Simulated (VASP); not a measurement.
# Mg7O (P6/mmm) in VASP: relaxation of cell and atoms with PBE

Aim: the relaxation of cell and atoms of Mg7O with PBE.

Everything below comes from runs of VASP 6.6.1. Logs are shortened: lines on timing, memory, paths and dates and some standing lists are left out, and cuts for length are marked.

## 1. The cell of the first run

The structure is hexagonal, space group P6/mmm (No. 191). Conventional cell: a = 4.700 Å, b = 4.700 Å, c = 6.531 Å, α = 90.00°, β = 90.00°, γ = 120.00°. Within 3.1 Å of Mg (site symmetry 2mm) lie 7 Mg at 2.35 to 2.98 Å and 2 O at 2.75 Å. Mg (site symmetry 6/mmm) has 12 Mg at 2.98 Å and 2 O at 3.27 Å within 3.9 Å. Within 3.6 Å of O (site symmetry 6/mmm) lie 14 Mg at 2.75 to 3.27 Å.

The cell was generated, and may not be a known phase.

## 2. Relaxation of cell and atoms, PBE

Contents of INCAR:

```
SYSTEM = Mg7O
PREC = Accurate
ENCUT = 840
EDIFF = 1E-7
ISMEAR = 0
SIGMA = 0.1
LREAL = .FALSE.
LASPH = .TRUE.
NELM = 120
ALGO = Normal
ISIF = 3
LWAVE = .FALSE.
LCHARG = .FALSE.
GGA = PE
IBRION = 2
NSW = 90
EDIFFG = -0.04
GGA_COMPAT = .FALSE.
NELMIN = 4
```

Contents of KPOINTS:

```
Automatic mesh
0
G
  6 6 4
  0 0 0
```

Contents of POSCAR:

```
Mg7O
1.0
    4.6996220800      0.0000000000      0.0000000000
   -2.3498110400      4.0699921100      0.0000000000
    0.0000000000      0.0000000000      6.5309487900
Mg O
7 1
Direct
    0.5000000000      0.0000000000      0.7803368200
    0.0000000000      0.5000000000      0.7803368200
    0.5000000000      0.5000000000      0.7803368200
    0.0000000000      0.5000000000      0.2196631800
    0.5000000000      0.0000000000      0.2196631800
    0.5000000000      0.5000000000      0.2196631800
    0.0000000000      0.0000000000      0.5000000000
    0.0000000000      0.0000000000      0.0000000000
```

Potentials or basis: VASP PAW PBE potentials, release 64 (Mg_sv, O).

Command:

```console
> cat potpaw_PBE.64/Mg_sv/POTCAR potpaw_PBE.64/O/POTCAR > POTCAR
> mpirun -np 1 vasp_std > vasp.out
```

OUTCAR:

```text
SYSTEM = Mg7O
   PREC = Accurate
   ENCUT = 840
   EDIFF = 1E-7
   ISMEAR = 0
   LREAL = .FALSE.
   LASPH = .TRUE.
   NELM = 120
   ISIF = 3
   GGA = PE
   IBRION = 2
   NSW = 90
   EDIFFG = -0.04
   NELMIN = 4

 ion  position               nearest neighbor table
   1  0.500  0.000  0.780-
   2  0.000  0.500  0.780-
   3  0.500  0.500  0.780-
   4  0.000  0.500  0.220-
   5  0.500  0.000  0.220-
   6  0.500  0.500  0.220-
   7  0.000  0.000  0.500-
   8  0.000  0.000  0.000-

  LATTYP: Found a hexagonal cell.
 ALAT       =     4.6996220800
 C/A-ratio  =     1.3896753141

  Lattice vectors:

 A1 = (   4.6996220800,   0.0000000000,   0.0000000000)
 A2 = (  -2.3498110400,   4.0699921100,   0.0000000000)
 A3 = (   0.0000000000,   0.0000000000,   6.5309487900)

Analysis of symmetry for initial positions (statically):
=====================================================================
 Subroutine PRICEL returns:
 Original cell was already a primitive cell.

 Routine SETGRP: Setting up the symmetry group for a
 hexagonal supercell.

 Subroutine GETGRP returns: Found 24 space group operations
 (whereof 24 operations were pure point group operations)
 out of a pool of 24 trial point group operations.

The static configuration has the point symmetry D_6h.

Analysis of symmetry for dynamics (positions and initial velocities):
=====================================================================
 Subroutine PRICEL returns:
 Original cell was already a primitive cell.

 Routine SETGRP: Setting up the symmetry group for a
 hexagonal supercell.

 Subroutine GETGRP returns: Found 24 space group operations
 (whereof 24 operations were pure point group operations)
 out of a pool of 24 trial point group operations.

The dynamic configuration has the point symmetry D_6h.

 Subroutine INISYM returns: Found 24 space group operations
 (whereof 24 operations are pure point group operations),
 and found     1 'primitive' translations

----------------------------------------------------------------------------------------

                                     Primitive cell

  volume of cell :     124.9202

  direct lattice vectors                    reciprocal lattice vectors
     4.699622080  0.000000000  0.000000000     0.212783067  0.122850361  0.000000000
    -2.349811040  4.069992110  0.000000000     0.000000000  0.245700722  0.000000000
     0.000000000  0.000000000  6.530948790     0.000000000  0.000000000  0.153117109

  length of vectors
     4.699622080  4.699622080  6.530948790     0.245700722  0.245700722  0.153117109
[... 94 lines left out ...]
   NFREE  =      1    steps in history (QN), initial steepest desc. (CG)
   ISIF   =      3    stress and relaxation
   ISYM   =      2    0-nonsym 1-usesym 2-fastsym
   POTIM  = 0.5000    time-step for ionic-motion
   TEBEG  =    0.0;   TEEND  =   0.0 temperature during run
   PSTRESS=    0.0 pullay stress
   NELECT =      76.0000    total number of electrons
   NUPDOWN=      -1.0000    fix difference up-down
   EMIN   =  10.00;   EMAX   =-10.00  energy-range for DOS
   EFERMI =   0.00;   METHOD = LEGACY
   ISMEAR =     0;   SIGMA  =   0.10  broadening in eV -4-tet -1-fermi 0-gaus
   EFERMI_NEDOS =   21; number of points for ismear=-14 and -15
   IALGO  =     38    algorithm
   IMIX   =      4    mixing-type and parameters
     AMIX     =   0.40;   BMIX     =  1.00
     AMIX_MAG =   1.60;   BMIX_MAG =  1.00
  volume/ion in A,a.u.               =      15.62       105.38
  Fermi-wavevector in a.u.,A,eV,Ry     =   1.387187  2.621404 26.181536  1.924289
  Thomas-Fermi vector in A             =   2.511432
   LORBIT       =      0    0 simple, 1 ext, 2 COOP (PROOUT), +10 PAW based schemes
   GGA     = PE    functional components
   LHFCALC =     F    Hartree Fock is set to
   AEXX    =    0.0000 exact exchange contribution
   IVDW    =     0    specifies the selected vdW correction
   LEPSILON=     F    determine dielectric tensor
   LRPA    =     F    only Hartree local field effects (RPA)
 conjugate gradient relaxation of ions
 non-spin polarized calculation
 Gauss-broadening in eV      SIGMA  =   0.10
  energy-cutoff  :      840.00
  volume of cell :      124.92
 maximum number of plane-waves:      6954
 NGX is ok and might be reduce to    48

--------------------------------------- Ionic step        1  -------------------------------------------

 number of electron      76.0000074 magnetization

 Free energy of the ion-electron system (eV)
  ---------------------------------------------------
  ext. energy  EPLUGINS =         0.00000000
  ---------------------------------------------------
  free energy    TOTEN  =        -7.55625458 eV

  energy without entropy =       -7.54347043  energy(sigma->0) =       -7.54986251

------------------------ aborting loop because EDIFF is reached ----------------------------------------

  FORCE on cell =-STRESS in cart. coord.  units (eV):
  Direction    XX          YY          ZZ          XY          YZ          ZX
  --------------------------------------------------------------------------------------
  -------------------------------------------------------------------------------------
  Total       35.7807313     35.7807313      1.2784263     -0.0000000      0.0000000      0.0000000
  in kB      458.9094633    458.9094634     16.3965881     -0.0000000      0.0000000      0.0000000
  external PRESSURE =     311.4051716 kB  Pullay stress =       0.0000000 kB
[... 107 lines left out ...]
  FREE ENERGIE OF THE ION-ELECTRON SYSTEM (eV)
  ---------------------------------------------------
  free  energy   TOTEN  =       -13.4102945369 eV

  energy  without entropy=      -13.3934525033  energy(sigma->0) =      -13.40187352

[... ionic steps 4 to 11 ...]

--------------------------------------- Ionic step       12  -------------------------------------------

 number of electron      75.9999939 magnetization

------------------------ aborting loop because EDIFF is reached ----------------------------------------
[... 79 lines left out ...]
--------------------------------------- Ionic step       14  -------------------------------------------

 number of electron      75.9999977 magnetization

 Free energy of the ion-electron system (eV)
  ---------------------------------------------------
  ext. energy  EPLUGINS =         0.00000000
  ---------------------------------------------------
  free energy    TOTEN  =       -14.20909139 eV

  energy without entropy =      -14.18991692  energy(sigma->0) =      -14.19950415

 E-fermi :   2.3820     XC(G=0):  -8.8705

 val. band max:        2.3187802620   @ k =   0.0000   0.0000   0.5000
 cond. band min:       2.4102932135   @ k =   0.3333   0.1667   0.5000
 fundamental gap:      0.0915129514
 Fermi energy:         2.3820458319

 k-point     1 :       0.0000    0.0000    0.0000
  band No.  band energies     occupation
      1     -73.8244      2.00000
      2     -73.8196      2.00000
      3     -73.8174      2.00000
      4     -73.8174      2.00000
      5     -73.8136      2.00000
      6     -73.8136      2.00000
[... 1032 lines left out ...]
  FREE ENERGIE OF THE ION-ELECTRON SYSTEM (eV)
  ---------------------------------------------------
  free  energy   TOTEN  =       -14.2090913875 eV

  energy  without entropy=      -14.1899169206  energy(sigma->0) =      -14.19950415

 reached required accuracy - stopping structural energy minimisation
```

It took 62 min on 1 thread of Intel Xeon Platinum 8124M at 3.00GHz (Skylake/Cascade Lake), shared host; peak memory 0.52 GiB.

Results:

```yaml
Free_energy: -14.2091 eV
Relaxed_volume: 20.86 Å³/atom
Relaxed_cell: a = 5.806 Å, b = 5.806 Å, c = 5.715 Å, α = 90.00°, β = 90.00°, γ = 120.00°
Space_group_after_relaxing_to_0.1_Å: P6/mmm (No. 191)
Energy_gained_by_relaxing: 831.6 meV/atom
Ionic_steps: 14
Pressure_after_relaxing: 0.0 GPa
Largest_force_after_relaxing: 0.003 eV/Å
Band_gap_on_the_k_mesh: zero (bands 38 and 39 overlap by 0.72 eV)
```

Forces in eV/Å, atoms in the order of the input:
```
Mg   0.000  0.000 -0.003
Mg   0.000  0.000 -0.003
Mg   0.000  0.000 -0.003
Mg   0.000  0.000  0.003
Mg   0.000  0.000  0.003
Mg   0.000  0.000  0.003
Mg   0.000  0.000  0.000
O    0.000  0.000  0.000
```

Step by step:
```tsv
step	energy change (eV)	largest force (eV/Å)	pressure (GPa)	volume (Å³)
1	0.0000	0.3213	31.14	124.92
2	-5.8524	0.5817	-1.20	186.07
3	-5.8540	0.5727	-0.75	183.58
4	-6.0229	0.5564	-0.77	180.97
5	-6.4606	0.4630	-0.60	172.82
6	-5.8825	1.0473	4.06	155.13
7	-6.5296	0.5349	-0.17	169.25
8	-6.5341	0.0360	1.46	161.08
9	-6.5893	0.4430	0.25	165.84
10	-6.5973	0.2865	0.73	163.41
11	-6.6008	0.3460	0.56	164.14
12	-6.6299	0.2650	0.15	166.13
13	-6.6464	0.0419	0.25	165.37
14	-6.6528	0.0033	-0.03	166.85
```

Final structure:
```xyz
8
Lattice="5.8062 0.0000 0.0000 -2.9031 5.0284 0.0000 0.0000 0.0000 5.7148" Properties=species:S:1:pos:R:3 pbc="T T T"
Mg    2.9031    0.0000    4.2889
Mg   -1.4516    2.5142    4.2889
Mg    1.4516    2.5142    4.2889
Mg   -1.4516    2.5142    1.4259
Mg    2.9031    0.0000    1.4259
Mg    1.4516    2.5142    1.4259
Mg    2.9031    5.0284    2.8574
O     2.9031    5.0284    0.0000
```

Levels at points of the mesh, in eV from the Fermi level:
```csv
k point,band 36,band 37,band 38,band 39,band 40,band 41
"(0.00, 0.00, 0.00)",-0.97,-0.97,-0.75,0.13,0.13,1.16
"(0.50, 0.00, 0.00)",-1.06,-0.86,-0.51,-0.10,0.23,2.13
"(0.00, 0.00, 0.50)",-0.88,-0.46,-0.46,-0.06,-0.06,0.38
"(0.50, 0.00, 0.50)",-1.67,-1.06,-0.50,0.25,0.88,3.20
```

Caveat: the volume moved by over 15 % at a fixed basis, so the end points are rough; semilocal functionals underestimate gaps, and a narrow one can read as zero.

The gap in the log of VASP goes by the Fermi energy; the results here count the filled bands.